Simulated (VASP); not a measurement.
# W (P6/mmm) in VASP: further runs

W is run at these levels: PBE; tasks: relaxation of cell and atoms.

All numbers are computed with VASP 6.6.1; they aren't measurements. Logs are shortened: lines on timing, memory, paths and dates and some standing lists are left out, and cuts for length are marked.

### Step 1. The cell of the first run

Symmetry: P6/mmm, No. 191, hexagonal system. Conventional cell: a = 4.190 Å, b = 4.190 Å, c = 2.598 Å, α = 90.00°, β = 90.00°, γ = 120.00°. W (site symmetry 6/mmm) has 14 W at 2.60 to 2.75 Å within 3.4 Å. W (site symmetry -6m2) has 11 W at 2.42 to 2.75 Å within 3.2 Å.

This isn't the form of W at room conditions, which is bcc.

### Step 2. Relaxation of cell and atoms, PBE, target pressure 97 GPa, at which the enthalpy is minimised

INCAR

```
  PREC = Accurate
  ENCUT = 600
  EDIFF = 1E-7
  ISMEAR = -1
  SIGMA = 0.08
  LREAL = F
  LASPH = T
  NELM = 100
  ALGO = Normal
  ISIF = 3
  LWAVE = F
  LCHARG = F
  GGA = PE
  IBRION = 2
  NSW = 60
  EDIFFG = -0.005
  PSTRESS = 970.0
```

KPOINTS

```
regular mesh
0
Gamma
  9 9 12
```

POSCAR

```
W
1.0
    4.1902570559      0.0000000000      0.0000000000
   -2.0951285279      3.6288690588      0.0000000000
    0.0000000000      0.0000000000      2.5979593746
W
3
Direct
    0.0000000000      0.0000000000      0.0000000000
    0.3333333333      0.6666666667      0.5000000000
    0.6666666667      0.3333333333      0.5000000000
```

Potentials or basis: VASP PAW PBE potentials, release 64 (W_sv).

Run with:

```console
$ cat potpaw_PBE.64/W_sv/POTCAR > POTCAR
$ mpirun -np 1 vasp_std > vasp.out
```

OUTCAR:

```text
PREC = Accurate
   ENCUT = 600
   EDIFF = 1E-7
   ISMEAR = -1
   LREAL = F
   LASPH = T
   NELM = 100
   ISIF = 3
   GGA = PE
   IBRION = 2
   NSW = 60
   EDIFFG = -0.005
   PSTRESS = 970.0

 ion  position               nearest neighbor table
   1  0.000  0.000  0.000-   2 2.75   3 2.75   2 2.75   3 2.75   2 2.75   2 2.75   3 2.75   3 2.75
                             3 2.75   3 2.75   2 2.75   2 2.75
   2  0.333  0.667  0.500-   3 2.42   3 2.42   3 2.42   1 2.75   1 2.75   1 2.75   1 2.75   1 2.75
                             1 2.75
   3  0.667  0.333  0.500-   2 2.42   2 2.42   2 2.42   1 2.75   1 2.75   1 2.75   1 2.75   1 2.75
                             1 2.75

  LATTYP: Found a hexagonal cell.
 ALAT       =     4.1902570559
 C/A-ratio  =     0.6200000000

  Lattice vectors:

 A1 = (   4.1902570559,   0.0000000000,   0.0000000000)
 A2 = (  -2.0951285279,   3.6288690588,   0.0000000000)
 A3 = (   0.0000000000,   0.0000000000,   2.5979593746)

Analysis of symmetry for initial positions (statically):
=====================================================================
 Subroutine PRICEL returns:
 Original cell was already a primitive cell.

 Routine SETGRP: Setting up the symmetry group for a
 hexagonal supercell.

 Subroutine GETGRP returns: Found 24 space group operations
 (whereof 24 operations were pure point group operations)
 out of a pool of 24 trial point group operations.

The static configuration has the point symmetry D_6h.

Analysis of symmetry for dynamics (positions and initial velocities):
=====================================================================
 Subroutine PRICEL returns:
 Original cell was already a primitive cell.

 Routine SETGRP: Setting up the symmetry group for a
 hexagonal supercell.

 Subroutine GETGRP returns: Found 24 space group operations
 (whereof 24 operations were pure point group operations)
 out of a pool of 24 trial point group operations.

The dynamic configuration has the point symmetry D_6h.

 Subroutine INISYM returns: Found 24 space group operations
 (whereof 24 operations are pure point group operations),
 and found     1 'primitive' translations

----------------------------------------------------------------------------------------

                                     Primitive cell

  volume of cell :      39.5043

  direct lattice vectors                    reciprocal lattice vectors
     4.190257056  0.000000000  0.000000000     0.238648843  0.137783974  0.000000000
    -2.095128528  3.628869059  0.000000000     0.000000000  0.275567948  0.000000000
     0.000000000  0.000000000  2.597959375     0.000000000  0.000000000  0.384917489

  length of vectors
     4.190257056  4.190257056  2.597959375     0.275567948  0.275567948  0.384917489

  position of ions in fractional coordinates (direct lattice)
     0.000000000  0.000000000  0.000000000
     0.333333333  0.666666667  0.500000000
     0.666666667  0.333333333  0.500000000

  ion indices of the primitive-cell ions
   primitive index   ion index
                 1           1
                 2           2
                 3           3

----------------------------------------------------------------------------------------

 KPOINTS: regular mesh

Automatic generation of k-mesh.
 Grid dimensions read from file:
 generate k-points for:    9    9   12

 Generating k-lattice:

  Cartesian coordinates                     Fractional coordinates (reciprocal lattice)
     0.026516538  0.015309330  0.000000000     0.111111111  0.000000000  0.000000000
     0.000000000  0.030618661  0.000000000     0.000000000  0.111111111  0.000000000
     0.000000000  0.000000000  0.032076457     0.000000000  0.000000000  0.083333333

  Length of vectors
     0.030618661  0.030618661  0.032076457

  Shift w.r.t. Gamma in fractional coordinates (k-lattice)
     0.000000000  0.000000000  0.000000000

 Subroutine IBZKPT returns following result:
 ===========================================

 Found     84 irreducible k-points:

 Following reciprocal coordinates:
            Coordinates               Weight
  0.000000  0.000000  0.000000      1.000000
  0.111111  0.000000  0.000000      6.000000
  0.222222 -0.000000  0.000000      6.000000
  0.333333 -0.000000  0.000000      6.000000
  0.444444 -0.000000  0.000000      6.000000
  0.111111  0.111111  0.000000      6.000000
[... 16 lines left out ...]
  0.333333  0.222222  0.083333     24.000000
  0.333333  0.333333  0.083333      4.000000
 [... further k-points ...]
   k-points           NKPTS =     84   k-points in BZ     NKDIM =     84   number of bands    NBANDS=     25
   number of dos      NEDOS =    301   number of ions     NIONS =      3
   total plane-waves  NPLWV =  31104
   dimension x,y,z NGX =    36 NGY =   36 NGZ =   24
   dimension x,y,z NGXF=    72 NGYF=   72 NGZF=   48
   ions per type =               3
   NGX,Y,Z   is equivalent  to a cutoff of  14.28, 14.28, 15.36 a.u.
   NGXF,Y,Z  is equivalent  to a cutoff of  28.57, 28.57, 30.72 a.u.
 SYSTEM =  unknown system
   PREC   = accura    normal or accurate (medium, high low for compatibility)
   ISTART =      0    job   : 0-new  1-cont  2-samecut
   ICHARG =      2    charge: 1-file 2-atom 10-const
   ISPIN  =      1    spin polarized calculation?
   LNONCOLLINEAR =      F non collinear calculations
   LSORBIT =      F    spin-orbit coupling
   LASPH  =      T    aspherical Exc in radial PAW
   ENCUT  =  600.0 eV  44.10 Ry    6.64 a.u.   8.37  8.37  5.19*2*pi/ulx,y,z
   NELM   =    100;   NELMIN=  2; NELMDL= -5     # of ELM steps
   EDIFF  = 0.1E-06   stopping-criterion for ELM
   LREAL  =      F    real-space projection
   EDIFFG = -.5E-02   stopping-criterion for IOM
   NSW    =     60    number of steps for IOM
   IBRION =      2    ionic relax: 0-MD 1-quasi-New 2-CG
   NFREE  =      1    steps in history (QN), initial steepest desc. (CG)
   ISIF   =      3    stress and relaxation
   ISYM   =      2    0-nonsym 1-usesym 2-fastsym
   POTIM  = 0.5000    time-step for ionic-motion
   TEBEG  =    0.0;   TEEND  =   0.0 temperature during run
   PSTRESS=  970.0 pullay stress
   NELECT =      42.0000    total number of electrons
   NUPDOWN=      -1.0000    fix difference up-down
   EMIN   =  10.00;   EMAX   =-10.00  energy-range for DOS
   EFERMI =   0.00;   METHOD = LEGACY
   ISMEAR =    -1;   SIGMA  =   0.08  broadening in eV -4-tet -1-fermi 0-gaus
   EFERMI_NEDOS =   21; number of points for ismear=-14 and -15
   IALGO  =     38    algorithm
   IMIX   =      4    mixing-type and parameters
     AMIX     =   0.40;   BMIX     =  1.00
     AMIX_MAG =   1.60;   BMIX_MAG =  1.00
  volume/ion in A,a.u.               =      13.17        88.86
  Fermi-wavevector in a.u.,A,eV,Ry     =   1.670872  3.157490 37.984921  2.791813
  Thomas-Fermi vector in A             =   2.756294
   LORBIT       =      0    0 simple, 1 ext, 2 COOP (PROOUT), +10 PAW based schemes
   GGA     = PE    functional components
   LHFCALC =     F    Hartree Fock is set to
   AEXX    =    0.0000 exact exchange contribution
   IVDW    =     0    specifies the selected vdW correction
   LEPSILON=     F    determine dielectric tensor
   LRPA    =     F    only Hartree local field effects (RPA)
 conjugate gradient relaxation of ions
 non-spin polarized calculation
  energy-cutoff  :      600.00
  volume of cell :       39.50
 maximum number of plane-waves:      1366
 NGX is ok and might be reduce to    36

--------------------------------------- Ionic step        1  -------------------------------------------

 number of electron      42.0000000 magnetization

 Free energy of the ion-electron system (eV)
  ---------------------------------------------------
  ext. energy  EPLUGINS =         0.00000000
  ---------------------------------------------------
  free energy    TOTEN  =       -34.10859850 eV

  energy without entropy =      -34.02450894  energy(sigma->0) =      -34.06655372

------------------------ aborting loop because EDIFF is reached ----------------------------------------

  FORCE on cell =-STRESS in cart. coord.  units (eV):
  Direction    XX          YY          ZZ          XY          YZ          ZX
  --------------------------------------------------------------------------------------
  -------------------------------------------------------------------------------------
  Total       28.3485011     28.3485011     17.5953335      0.0000000      0.0000000     -0.0000000
  in kB     1149.7313241   1149.7313241    713.6146629      0.0000000      0.0000000     -0.0000000
  external PRESSURE =      34.3591037 kB  Pullay stress =     970.0000000 kB
[... 96 lines left out ...]
  FREE ENERGIE OF THE ION-ELECTRON SYSTEM (eV)
  ---------------------------------------------------
  free  energy   TOTEN  =       -35.0138543960 eV

  energy  without entropy=      -34.9486408989  energy(sigma->0) =      -34.98124765

  enthalpy is  TOTEN    =       -10.6453605371 eV   P V=       24.3684938589

[... ionic steps 4 to 11 ...]

--------------------------------------- Ionic step       12  -------------------------------------------

 number of electron      41.9999998 magnetization

------------------------ aborting loop because EDIFF is reached ----------------------------------------

  FORCE on cell =-STRESS in cart. coord.  units (eV):
  Direction    XX          YY          ZZ          XY          YZ          ZX
  --------------------------------------------------------------------------------------
  -------------------------------------------------------------------------------------
  Total       24.1352524     24.1352524     24.1546312      0.0000000      0.0000000     -0.0000000
  in kB      970.7639149    970.7639149    971.5433665      0.0000000      0.0000000     -0.0000000
  external PRESSURE =       1.0237321 kB  Pullay stress =     970.0000000 kB
[... 63 lines left out ...]
  enthalpy is  TOTEN    =       -10.6536439409 eV   P V=       24.1348559100

--------------------------------------- Ionic step       14  -------------------------------------------

 number of electron      41.9999998 magnetization

 Free energy of the ion-electron system (eV)
  ---------------------------------------------------
  ext. energy  EPLUGINS =         0.00000000
  ---------------------------------------------------
  free energy    TOTEN  =       -34.77346160 eV

  energy without entropy =      -34.70873373  energy(sigma->0) =      -34.74109766

 E-fermi :  13.9524     XC(G=0): -14.6467

 val. band max:       13.9510462714   @ k =   0.1111   0.1111   0.2500
 cond. band min:      13.9599909936   @ k =   0.2222   0.1111   0.3333
 fundamental gap:      0.0089447221
 Fermi energy:        13.9524005549

 k-point     1 :       0.0000    0.0000    0.0000
  band No.  band energies     occupation
      1     -59.7999      2.00000
      2     -59.5834      2.00000
      3     -59.4285      2.00000
      4     -24.7395      2.00000
      5     -24.7395      2.00000
      6     -24.4212      2.00000
[... 661 lines left out ...]
     24      16.2548      0.00000
     25      17.7818      0.00000

 [... further k-points ...]
[... 5 lines left out ...]
  --------------------------------------------------------------------------------------
  -------------------------------------------------------------------------------------
  Total       24.1175713     24.1175713     24.1257855      0.0000000     -0.0000000      0.0000000
  in kB      969.9110983    969.9110983    970.2414387      0.0000000     -0.0000000      0.0000000
  external PRESSURE =       0.0212118 kB  Pullay stress =     970.0000000 kB
[... 18 lines left out ...]
  FREE ENERGIE OF THE ION-ELECTRON SYSTEM (eV)
  ---------------------------------------------------
  free  energy   TOTEN  =       -34.7734616028 eV

  energy  without entropy=      -34.7087337255  energy(sigma->0) =      -34.74109766

  enthalpy is  TOTEN    =       -10.6536796649 eV   P V=       24.1197819380

 reached required accuracy - stopping structural energy minimisation
```

Wall time 7.1 min (1 thread of Intel Xeon Platinum 8488C (Sapphire Rapids), shared host); peak memory 0.25 GiB.

Results:

```
Free energy                                                : -34.7735 eV
Relaxed volume                                             : 13.28 Å³/atom
Relaxed cell                                               : a = 4.333 Å, b = 4.333 Å, c = 2.451 Å, α = 90.00°, β = 90.00°, γ = 120.00°
Space group after relaxing (to 0.1 Å)                      : P6/mmm (No. 191)
Energy change on relaxing (the run minimises the enthalpy) : -221.6 meV/atom
Ionic steps                                                : 14
Pressure after relaxing                                    : 97.0 GPa
Band gap on the k mesh                                     : zero (bands 21 and 22 overlap by 1.39 eV)
```

Step by step:
| step | energy change (eV) | largest force (eV/Å) | pressure (GPa) | volume (Å³) |
| --- | --- | --- | --- | --- |
| 1 | 0.0000 | 0.0000 | 100.44 | 39.50 |
| 2 | -0.6299 | 0.0000 | 89.58 | 40.73 |
| 3 | -0.9053 | 0.0000 | 90.58 | 40.25 |
| 4 | -0.8870 | 0.0000 | 90.89 | 40.22 |
| 5 | -0.8958 | 0.0000 | 90.75 | 40.23 |
| 6 | 0.9530 | 0.0000 | 137.42 | 37.67 |
| 7 | -0.6878 | 0.0000 | 96.43 | 39.88 |
| 8 | -0.6788 | 0.0000 | 96.68 | 39.86 |
| 9 | -0.6743 | 0.0000 | 96.80 | 39.86 |
| 10 | -0.6347 | 0.0000 | 97.70 | 39.79 |
| 11 | -0.6611 | 0.0000 | 97.11 | 39.83 |
| 12 | -0.6613 | 0.0000 | 97.10 | 39.83 |
| 13 | -0.6799 | 0.0000 | 96.61 | 39.86 |
| 14 | -0.6649 | 0.0000 | 97.00 | 39.84 |

Final structure:
```cif
data_structure
_symmetry_space_group_name_H-M 'P 1'
_symmetry_Int_Tables_number 1
_cell_length_a 4.3325
_cell_length_b 4.3325
_cell_length_c 2.4507
_cell_angle_alpha 90.000
_cell_angle_beta 90.000
_cell_angle_gamma 120.000
_cell_volume 39.84
loop_
_atom_site_label
_atom_site_type_symbol
_atom_site_fract_x
_atom_site_fract_y
_atom_site_fract_z
_atom_site_occupancy
W1 W 0.00000 0.00000 0.00000 1
W2 W 0.33333 0.66667 0.50000 1
W3 W 0.66667 0.33333 0.50000 1
```

Caveat: the cell is relaxed towards a set pressure, so the run minimises the enthalpy, not the energy; spin-orbit coupling is left out, which moves the levels of the heavy elements.

### Step 3. Relaxation of cell and atoms, PBE, target pressure 97 GPa, at which the enthalpy is minimised

This run uses another cell than the first one, of 13.23 Å³/atom.

INCAR

```
  ALGO = Normal
  EDIFF = 1E-6
  EDIFFG = -0.005
  ENCUT = 600
  GGA = PE
  IBRION = 2
  ISIF = 3
  ISMEAR = -1
  LASPH = T
  LCHARG = F
  LREAL = F
  LWAVE = F
  NELM = 100
  NSW = 32
  PREC = Accurate
  PSTRESS = 970.0
  SIGMA = 0.08
```

KPOINTS

```
k-points
0
Gamma
  9 9 12
```

POSCAR

```
W
1.0
    4.3282623431      0.0000000000      0.0000000000
   -2.1641311715      3.7483851434      0.0000000000
    0.0000000000      0.0000000000      2.4458176350
W
3
Direct
    0.0000000000      0.0000000000      0.0000000000
    0.3333333333      0.6666666667      0.5000000000
    0.6666666667      0.3333333333      0.5000000000
```

Potentials or basis: VASP PAW PBE potentials, release 64 (W_sv).

Run with:

```console
$ cat potpaw_PBE.64/W_sv/POTCAR > POTCAR
$ mpirun -np 1 vasp_std > vasp.out
```

Run time: 3 min. Hardware: 1 thread of Intel Xeon Platinum 8488C (Sapphire Rapids), shared host; peak memory 0.23 GiB.

It converged, with:

- Free energy: -34.7740 eV
- Relaxed volume: 13.28 Å³/atom
- Relaxed cell: a = 4.333 Å, b = 4.333 Å, c = 2.451 Å, α = 90.00°, β = 90.00°, γ = 120.00°
- Space group after relaxing (to 0.1 Å): P6/mmm (No. 191)
- Energy change on relaxing (the run minimises the enthalpy): -32.5 meV/atom
- Ionic steps: 7
- Pressure after relaxing: 97.0 GPa
- Band gap on the k mesh: zero (bands 21 and 22 overlap by 1.39 eV)

Step by step:
| step | energy change (eV) | largest force (eV/Å) | pressure (GPa) | volume (Å³) |
| --- | --- | --- | --- | --- |
| 1 | 0.0000 | 0.0000 | 99.61 | 39.68 |
| 2 | -0.6998 | 0.0000 | 80.39 | 40.93 |
| 3 | -0.1010 | 0.0000 | 96.92 | 39.85 |
| 4 | -0.0990 | 0.0000 | 96.96 | 39.84 |
| 5 | -0.0929 | 0.0000 | 97.10 | 39.83 |
| 6 | -0.0970 | 0.0000 | 97.04 | 39.84 |
| 7 | -0.0975 | 0.0000 | 97.01 | 39.84 |

Final structure:
```cif
data_structure
_symmetry_space_group_name_H-M 'P 1'
_symmetry_Int_Tables_number 1
_cell_length_a 4.3327
_cell_length_b 4.3327
_cell_length_c 2.4506
_cell_angle_alpha 90.000
_cell_angle_beta 90.000
_cell_angle_gamma 120.000
_cell_volume 39.84
loop_
_atom_site_label
_atom_site_type_symbol
_atom_site_fract_x
_atom_site_fract_y
_atom_site_fract_z
_atom_site_occupancy
W1 W 0.00000 0.00000 0.00000 1
W2 W 0.33333 0.66667 0.50000 1
W3 W 0.66667 0.33333 0.50000 1
```

Levels at points of the mesh, in eV from the Fermi level:
| k point | band 18 | band 19 | band 20 | band 21 | band 22 | band 23 | band 24 | band 25 |
| --- | --- | --- | --- | --- | --- | --- | --- | --- |
| (0.00, 0.00, 0.00) | -2.81 | -2.81 | -2.72 | -0.51 | -0.51 | 2.39 | 2.39 | 2.41 |
| (0.00, 0.00, 0.50) | -2.77 | -1.42 | -1.42 | 0.35 | 0.35 | 4.24 | 4.24 | 5.38 |

Caveat: the cell is relaxed towards a set pressure, so the run minimises the enthalpy, not the energy; spin-orbit coupling is left out, which moves the levels of the heavy elements.
